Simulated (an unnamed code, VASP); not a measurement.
**BAs in VASP and in the unnamed code**

INCAR

```
PREC     = Accurate       # precision mode
ENCUT    = 420            # plane-wave cutoff, eV
EDIFF    = 1E-6           # SCF threshold, eV
ISMEAR   = 0              # smearing method
SIGMA    = 0.05           # smearing width, eV
LREAL    = False          # projectors in reciprocal space
LASPH    = True           # aspherical terms in the spheres
NELM     = 120            # most SCF steps
ALGO     = Normal         # electronic algorithm
ISIF     = 2              # what is computed and relaxed
LWAVE    = False          # write WAVECAR
LCHARG   = True           # write CHGCAR
LDIPOL   = True         
IDIPOL   = 3            
DIPOL    = 0.5 0.5 0.342
GGA      = PE             # functional
IVDW     = 12             # dispersion correction
LELF     = True           # ELF
LVHAR    = True         
LVACPOTAV= True         
NBANDS   = 16             # bands
GGA_COMPAT= False        
NELMDL   = -8
```

File KPOINTS:

```
regular mesh
0
Gamma
  9 9 1
```

Contents of POSCAR:

```
BAs
1.0
    3.3752581598      0.0000000000      0.0000000000
   -1.6876290799      2.9230593107      0.0000000000
    0.0000000000      0.0000000000     17.5000000000
B As
2 2
Direct
    0.3333333333      0.6666666667      0.2571428571
    1.0000000000      0.0000000000      0.4274285714
    0.6666666667      0.3333333333      0.2571428571
    1.3333333333     -0.3333333333      0.4274285714
```

Input for the unnamed code:

```yaml
crystal:
  lattice:
    - [3.3752581874, 0.0, 0.0]
    - [-1.6876290937, 2.9230593346, 0.0]
    - [0.0, 0.0, 17.5]
  atoms:
    - { symbol: B, position: [0.3333333333, 0.6666666667, 0.2571428571] }
    - { symbol: As, position: [0.6666666667, 0.3333333333, 0.2571428571] }
    - { symbol: B, position: [1.0, 0.0, 0.4274285714] }
    - { symbol: As, position: [1.3333333333, -0.3333333333, 0.4274285714] }
basis:
  ecutwfc: 420
kpoints:
  mp_grid: { grid: [9, 9, 1] }
hamiltonian:
  xc: pbe
  dispersion: d3bj
scf:
  occupations: { method: gaussian, width: 0.05 }
output:
  forces: true
  eigenvalues: true
efield:
  axis: 3
  dipole_correction: true
  ramp_width: 0.04
```

Alike in both runs: task single point; functional PBE; dispersion D3(BJ); k mesh 9 × 9 × 1; occupations gaussian, width 0.05 eV; no spin polarisation.

|  | VASP | unnamed code |
| --- | --- | --- |
| version | VASP 6.6.1 | unnamed code |
| potentials or method | VASP PAW PBE potentials, release 64 (B, As), cutoff 420 eV | scalar-relativistic, plane waves, PAW |
| valence electrons in the cell | 16 | 36 |

VASP gave:

- gap on the k mesh at the Fermi level (eV): 0.58
- least direct gap on the mesh (eV): 0.58
- rms of the force components (eV/Å): 0.264

Question: Estimate the unnamed code's values.

Answer: gap on the k mesh at the Fermi level (eV): 0.58; least direct gap on the mesh (eV): 0.58; rms of the force components (eV/Å): 0.263.

VASP's potentials hold 16 valence electrons a cell and the unnamed code's 36, so a difference there can come from the potentials and not from the codes.

Run times:

- unnamed code: 4.6 s of wall time on 1 thread of an Arm Neoverse V2, started by `dft run input.yaml --threads 1 --pin off --max-ram 3072MiB --backend cpu --events-out ev --progress --plain --runs-dir out`.

Each run was timed once on a shared host, so it is rough. A time includes anything else that the run computed. The unnamed code was a development build.
